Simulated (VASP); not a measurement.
# YAuS2 (P1) in VASP: single point with PBE

Aim: the single point of YAuS2 with PBE.

All numbers are computed with VASP 6.6.1; they aren't measurements. Logs are shortened: lines on timing, memory, paths and dates and some standing lists are left out, and cuts for length are marked.

## (1) The cell of the first run

The typed cell holds 8 atoms: a = 3.930 Å, b = 4.232 Å, c = 14.100 Å, α = 89.88°, β = 91.33°, γ = 62.50°.

## (2) Single point, PBE

INCAR reads:

```
ALGO     = Normal         # electronic algorithm
EDIFF    = 1E-6           # SCF threshold, eV
ENCUT    = 400            # plane-wave cutoff, eV
GGA      = PE             # functional
GGA_COMPAT= F            
ISIF     = 2              # what is computed and relaxed
ISMEAR   = -1             # smearing method
LASPH    = T              # aspherical terms in the spheres
LCHARG   = F              # write CHGCAR
LREAL    = F              # projectors in reciprocal space
LWAVE    = F              # write WAVECAR
NBANDS   = 44             # bands
NELM     = 120            # most SCF steps
PREC     = Accurate       # precision mode
SIGMA    = 0.05           # smearing width, eV
```

KPOINTS reads:

```
k-points
0
Gamma
  4 4 1
```

POSCAR reads:

```
YAuS2
1.0
    1.9698190000      3.4001230000     -0.0463570000
   -2.2681190000      3.5723470000      0.0032220000
   -0.1714040000     -0.0860960000     14.0987370000
Au Y S
2 2 4
Direct
    0.4177427899      0.2644860231      0.2506704060
    0.6128078459      0.7833820724      0.7646191199
    0.9821084214      0.0267391933      0.9823117097
   -0.0080140533      0.0316414270      0.5095636257
    0.3703323142      0.2677876349      0.0953560367
    0.6963888481      0.6720210731      0.6017608702
    0.3537012175      0.3360185188      0.4243564424
    0.6550056709      0.7177857401      0.9315018354
```

Potentials or basis: VASP PAW PBE potentials, release 64 (Au, Y_sv, S).

Launch:

```
> cat potpaw_PBE.64/Au/POTCAR potpaw_PBE.64/Y_sv/POTCAR potpaw_PBE.64/S/POTCAR > POTCAR
> mpirun -np 1 vasp_std > vasp.out
```

OUTCAR:

```text
EDIFF = 1E-6
   ENCUT = 400
   GGA = PE
   ISIF = 2
   ISMEAR = -1
   LASPH = T
   LREAL = F
   NELM = 120
   PREC = Accurate

 ion  position               nearest neighbor table
   1  0.418  0.264  0.251-   5 2.19   7 2.47
   2  0.613  0.783  0.765-   6 2.35   8 2.36   3 3.71   3 3.83
   3  0.982  0.027  0.982-   8 2.32   8 2.47   8 2.68   5 2.69   5 2.70   5 3.24   2 3.71   2 3.83

   4  0.992  0.032  0.510-   7 2.50   7 2.62   6 2.66   6 2.75   6 2.76   7 2.89
   5  0.370  0.268  0.095-   1 2.19   3 2.69   3 2.70   3 3.24
   6  0.696  0.672  0.602-   2 2.35   4 2.66   4 2.75   4 2.76
   7  0.354  0.336  0.424-   1 2.47   4 2.50   4 2.62   4 2.89
   8  0.655  0.718  0.932-   3 2.32   2 2.36   3 2.47   3 2.68

  LATTYP: Found a triclinic cell.
 ALAT       =     4.2417257897
 B/A-ratio  =     0.9976016351
 C/A-ratio  =     3.3241285343
 COS(alpha) =     0.0021222805
 COS(beta)  =     0.0235848209
 COS(gamma) =     0.5698090415

  Lattice vectors:

 A1 = (   4.2379380000,  -0.1722240000,  -0.0495790000)
 A2 = (   2.2681190000,  -3.5723470000,  -0.0032220000)
 A3 = (   0.1714040000,   0.0860960000, -14.0987370000)

Analysis of symmetry for initial positions (statically):
=====================================================================
 Subroutine PRICEL returns:
 Original cell was already a primitive cell.

 Routine SETGRP: Setting up the symmetry group for a
 triclinic supercell.

 Subroutine GETGRP returns: Found  1 space group operations
 (whereof  1 operations were pure point group operations)
 out of a pool of  2 trial point group operations.

The static configuration has the point symmetry C_1 .

Analysis of symmetry for dynamics (positions and initial velocities):
=====================================================================
 Subroutine PRICEL returns:
 Original cell was already a primitive cell.

 Routine SETGRP: Setting up the symmetry group for a
 triclinic supercell.

 Subroutine GETGRP returns: Found  1 space group operations
 (whereof  1 operations were pure point group operations)
 out of a pool of  2 trial point group operations.

The dynamic configuration has the point symmetry C_1 .

 Subroutine INISYM returns: Found  1 space group operations
 (whereof  1 operations are pure point group operations),
 and found     1 'primitive' translations

----------------------------------------------------------------------------------------

                                     Primitive cell

  volume of cell :     207.9001

  direct lattice vectors                    reciprocal lattice vectors
     1.969819000  3.400123000 -0.046357000     0.242259872  0.153809723  0.003884512
    -2.268119000  3.572347000  0.003222000    -0.230559978  0.133544960 -0.001987498
    -0.171404000 -0.086096000 14.098737000     0.000849247  0.000475211  0.070941566

  length of vectors
     3.929780182  4.231552584 14.100041732     0.286988442  0.266450952  0.070948240

  position of ions in fractional coordinates (direct lattice)
     0.417742790  0.264486023  0.250670406
     0.612807846  0.783382072  0.764619120
     0.982108421  0.026739193  0.982311710
     0.991985947  0.031641427  0.509563626
     0.370332314  0.267787635  0.095356037
     0.696388848  0.672021073  0.601760870
     0.353701218  0.336018519  0.424356442
     0.655005671  0.717785740  0.931501835

  ion indices of the primitive-cell ions
   primitive index   ion index
                 1           1
                 2           2
                 3           3
                 4           4
                 5           5
                 6           6
                 7           7
                 8           8

----------------------------------------------------------------------------------------

 KPOINTS: k-points

Automatic generation of k-mesh.
 Grid dimensions read from file:
 generate k-points for:    4    4    1

 Generating k-lattice:

  Cartesian coordinates                     Fractional coordinates (reciprocal lattice)
     0.060564968  0.038452431  0.000971128     0.250000000  0.000000000  0.000000000
    -0.057639994  0.033386240 -0.000496875     0.000000000  0.250000000 -0.000000000
     0.000849247  0.000475211  0.070941566     0.000000000  0.000000000  1.000000000

  Length of vectors
     0.071747110  0.066612738  0.070948240

  Shift w.r.t. Gamma in fractional coordinates (k-lattice)
     0.000000000  0.000000000  0.000000000

 Subroutine IBZKPT returns following result:
 ===========================================

 Found     10 irreducible k-points:

 Following reciprocal coordinates:
            Coordinates               Weight
  0.000000  0.000000  0.000000      1.000000
  0.250000 -0.000000 -0.000000      2.000000
  0.500000 -0.000000 -0.000000      1.000000
 -0.000000  0.250000  0.000000      2.000000
  0.250000  0.250000  0.000000      2.000000
  0.500000  0.250000  0.000000      2.000000
 -0.250000  0.250000  0.000000      2.000000
 -0.000000  0.500000  0.000000      1.000000
  0.250000  0.500000  0.000000      2.000000
  0.500000  0.500000  0.000000      1.000000
   k-points           NKPTS =     10   k-points in BZ     NKDIM =     10   number of bands    NBANDS=     44
   number of dos      NEDOS =    301   number of ions     NIONS =      8
   total plane-waves  NPLWV =  75264
   dimension x,y,z NGX =    28 NGY =   28 NGZ =   96
   dimension x,y,z NGXF=    56 NGYF=   56 NGZF=  192
   ions per type =               2   2   4
   NGX,Y,Z   is equivalent  to a cutoff of  11.85, 11.00, 11.32 a.u.
   NGXF,Y,Z  is equivalent  to a cutoff of  23.69, 22.00, 22.64 a.u.
 SYSTEM =  unknown system
   PREC   = accura    normal or accurate (medium, high low for compatibility)
   ISTART =      0    job   : 0-new  1-cont  2-samecut
   ICHARG =      2    charge: 1-file 2-atom 10-const
   ISPIN  =      1    spin polarized calculation?
   LNONCOLLINEAR =      F non collinear calculations
   LSORBIT =      F    spin-orbit coupling
   LASPH  =      T    aspherical Exc in radial PAW
   ENCUT  =  400.0 eV  29.40 Ry    5.42 a.u.   6.41  6.90 22.99*2*pi/ulx,y,z
   NELM   =    120;   NELMIN=  2; NELMDL= -5     # of ELM steps
   EDIFF  = 0.1E-05   stopping-criterion for ELM
   LREAL  =      F    real-space projection
   EDIFFG = 0.1E-04   stopping-criterion for IOM
   NSW    =      0    number of steps for IOM
   IBRION =     -1    ionic relax: 0-MD 1-quasi-New 2-CG
   NFREE  =      0    steps in history (QN), initial steepest desc. (CG)
   ISIF   =      2    stress and relaxation
   ISYM   =      2    0-nonsym 1-usesym 2-fastsym
   POTIM  = 0.5000    time-step for ionic-motion
   TEBEG  =    0.0;   TEEND  =   0.0 temperature during run
   PSTRESS=    0.0 pullay stress
   NELECT =      68.0000    total number of electrons
   NUPDOWN=      -1.0000    fix difference up-down
   EMIN   =  10.00;   EMAX   =-10.00  energy-range for DOS
   EFERMI =   0.00;   METHOD = LEGACY
   ISMEAR =    -1;   SIGMA  =   0.05  broadening in eV -4-tet -1-fermi 0-gaus
   EFERMI_NEDOS =   21; number of points for ismear=-14 and -15
   IALGO  =     38    algorithm
   IMIX   =      4    mixing-type and parameters
     AMIX     =   0.40;   BMIX     =  1.00
     AMIX_MAG =   1.60;   BMIX_MAG =  1.00
  volume/ion in A,a.u.               =      25.99       175.37
  Fermi-wavevector in a.u.,A,eV,Ry     =   1.127958  2.131531 17.310543  1.272289
  Thomas-Fermi vector in A             =   2.264646
   LORBIT       =      0    0 simple, 1 ext, 2 COOP (PROOUT), +10 PAW based schemes
   GGA     = PE    functional components
   LHFCALC =     F    Hartree Fock is set to
   AEXX    =    0.0000 exact exchange contribution
   IVDW    =     0    specifies the selected vdW correction
   LEPSILON=     F    determine dielectric tensor
   LRPA    =     F    only Hartree local field effects (RPA)
 non-spin polarized calculation
  energy-cutoff  :      400.00
  volume of cell :      207.90
 maximum number of plane-waves:      3800
 NGX is ok and might be reduce to    28
   NGX = 13   NGY = 13   NGZ = 45

 number of electron      68.0000003 magnetization

 Free energy of the ion-electron system (eV)
  ---------------------------------------------------
  ext. energy  EPLUGINS =         0.00000000
  ---------------------------------------------------
  free energy    TOTEN  =       -44.25962124 eV

  energy without entropy =      -44.25962116  energy(sigma->0) =      -44.25962120

 E-fermi :   3.6944     XC(G=0):  -9.0651

 val. band max:        2.9441710539   @ k =   0.0000   0.0000   0.0000
 cond. band min:       4.4356421352   @ k =   0.5000  -0.0000  -0.0000
 fundamental gap:      1.4914710813
 Fermi energy:         3.6944226569

 k-point     1 :       0.0000    0.0000    0.0000
  band No.  band energies     occupation
      1     -39.2132      2.00000
      2     -39.0319      2.00000
      3     -19.3208      2.00000
      4     -19.2428      2.00000
      5     -19.2073      2.00000
      6     -19.1742      2.00000
[... 36 lines left out ...]
     43       7.8537      0.00000
     44       8.2449      0.00000

 k-point     2 :       0.2500   -0.0000   -0.0000
  band No.  band energies     occupation
      1     -39.2072      2.00000
      2     -39.0244      2.00000
      3     -19.3707      2.00000
      4     -19.3100      2.00000
      5     -19.2917      2.00000
      6     -19.2195      2.00000
[... 36 lines left out ...]
     43       8.0130      0.00000
     44       8.1701      0.00000

 k-point     3 :       0.5000   -0.0000   -0.0000
  band No.  band energies     occupation
      1     -39.2012      2.00000
      2     -39.0169      2.00000
      3     -19.5284      2.00000
      4     -19.4297      2.00000
      5     -19.2728      2.00000
      6     -19.2311      2.00000
[... 36 lines left out ...]
     43       7.3218      0.00000
     44       7.8201      0.00000

 k-point     4 :      -0.0000    0.2500    0.0000
  band No.  band energies     occupation
      1     -39.2100      2.00000
      2     -39.0281      2.00000
      3     -19.3088      2.00000
      4     -19.3059      2.00000
      5     -19.2918      2.00000
      6     -19.1866      2.00000
[... 36 lines left out ...]
     43       7.4389      0.00000
     44       7.7730      0.00000

 k-point     5 :       0.2500    0.2500    0.0000
  band No.  band energies     occupation
      1     -39.2072      2.00000
      2     -39.0241      2.00000
      3     -19.4099      2.00000
      4     -19.3172      2.00000
      5     -19.2838      2.00000
      6     -19.2207      2.00000
[... 36 lines left out ...]
     43       7.8458      0.00000
     44       8.2256      0.00000

 k-point     6 :       0.5000    0.2500    0.0000
  band No.  band energies     occupation
      1     -39.2011      2.00000
      2     -39.0165      2.00000
      3     -19.5456      2.00000
      4     -19.4130      2.00000
      5     -19.2786      2.00000
      6     -19.2435      2.00000
[... 36 lines left out ...]
     43       7.7021      0.00000
     44       7.8903      0.00000

 k-point     7 :      -0.2500    0.2500    0.0000
  band No.  band energies     occupation
      1     -39.2040      2.00000
      2     -39.0205      2.00000
      3     -19.4072      2.00000
      4     -19.3417      2.00000
      5     -19.2898      2.00000
      6     -19.2695      2.00000
[... 36 lines left out ...]
     43       7.6820      0.00000
     44       8.0302      0.00000

 k-point     8 :      -0.0000    0.5000    0.0000
  band No.  band energies     occupation
      1     -39.2067      2.00000
      2     -39.0242      2.00000
      3     -19.3960      2.00000
      4     -19.3802      2.00000
      5     -19.2840      2.00000
      6     -19.1989      2.00000
[... 36 lines left out ...]
     43       7.3518      0.00000
     44       7.8312      0.00000

 k-point     9 :       0.2500    0.5000    0.0000
  band No.  band energies     occupation
      1     -39.2039      2.00000
      2     -39.0202      2.00000
      3     -19.4566      2.00000
      4     -19.3441      2.00000
      5     -19.2895      2.00000
      6     -19.2676      2.00000
[... 36 lines left out ...]
     43       7.6523      0.00000
     44       7.9248      0.00000

 k-point    10 :       0.5000    0.5000    0.0000
  band No.  band energies     occupation
      1     -39.2011      2.00000
      2     -39.0162      2.00000
      3     -19.5809      2.00000
      4     -19.4317      2.00000
      5     -19.2669      2.00000
      6     -19.2357      2.00000
[... 36 lines left out ...]
     43       7.4028      0.00000
     44       7.6996      0.00000

------------------------ aborting loop because EDIFF is reached ----------------------------------------

  FORCE on cell =-STRESS in cart. coord.  units (eV):
  Direction    XX          YY          ZZ          XY          YZ          ZX
  --------------------------------------------------------------------------------------
  -------------------------------------------------------------------------------------
  Total        5.8762954     14.3801585      3.7666472      3.6249831      2.2801033      0.2531868
  in kB       45.2855291    110.8203450     29.0275759     27.9358451     17.5715609      1.9511776
  external PRESSURE =      61.7111500 kB  Pullay stress =       0.0000000 kB

 VOLUME and BASIS-vectors are now :
 -----------------------------------------------------------------------------
  energy-cutoff  :      400.00
  volume of cell :      207.90
      direct lattice vectors                 reciprocal lattice vectors
     1.969819000  3.400123000 -0.046357000     0.242259872  0.153809723  0.003884512
    -2.268119000  3.572347000  0.003222000    -0.230559978  0.133544960 -0.001987498
    -0.171404000 -0.086096000 14.098737000     0.000849247  0.000475211  0.070941566

 POSITION                                       TOTAL-FORCE (eV/Angst)
 -----------------------------------------------------------------------------------
      0.18003      2.34363      3.51562        -0.349609      0.018576      1.979899
     -0.70074      4.81630     10.75428         0.555593     -0.124587     -0.010985
      1.70556      3.35024     13.80391        -1.118151      2.493181      2.571566
      1.79493      3.44204      7.13832         1.049592      0.278481      0.339159
      0.10577      2.20760      1.32809        -0.331734      0.315374     -0.725445
     -0.25561      4.71669      8.45395        -0.086082     -0.217337      1.194962
     -0.13814      2.36647      5.96758        -1.063040      0.053969     -2.072363
     -0.49744      4.71108     13.10495         1.343431     -2.817656     -3.276796
 -----------------------------------------------------------------------------------
    total drift:                                0.000107      0.000302      0.000201

  FREE ENERGIE OF THE ION-ELECTRON SYSTEM (eV)
  ---------------------------------------------------
  free  energy   TOTEN  =       -44.2596212403 eV

  energy  without entropy=      -44.2596211587  energy(sigma->0) =      -44.25962120
```

Wall time 77 s (1 thread of Intel Xeon 8481C, shared host); peak memory 0.29 GiB.

What came out:

```
Free energy            : -44.2596 eV
Pressure               : 6.2 GPa
Largest force          : 4.526 eV/Å
Band gap on the k mesh : 1.49 eV (least direct gap 1.90 eV)
```

Forces in eV/Å, atoms in the order of the input:
```
Au  -0.350  0.019  1.980
Au   0.556 -0.125 -0.011
Y   -1.118  2.493  2.572
Y    1.050  0.278  0.339
S   -0.332  0.315 -0.725
S   -0.086 -0.217  1.195
S   -1.063  0.054 -2.072
S    1.343 -2.818 -3.277
```

Caveat: the k points lie up to 0.45 Å⁻¹ apart; spin-orbit coupling is left out, which moves the levels of the heavy elements; forces of over 1 eV/Å act on the atoms, so gaps and moduli don't describe the material at rest.
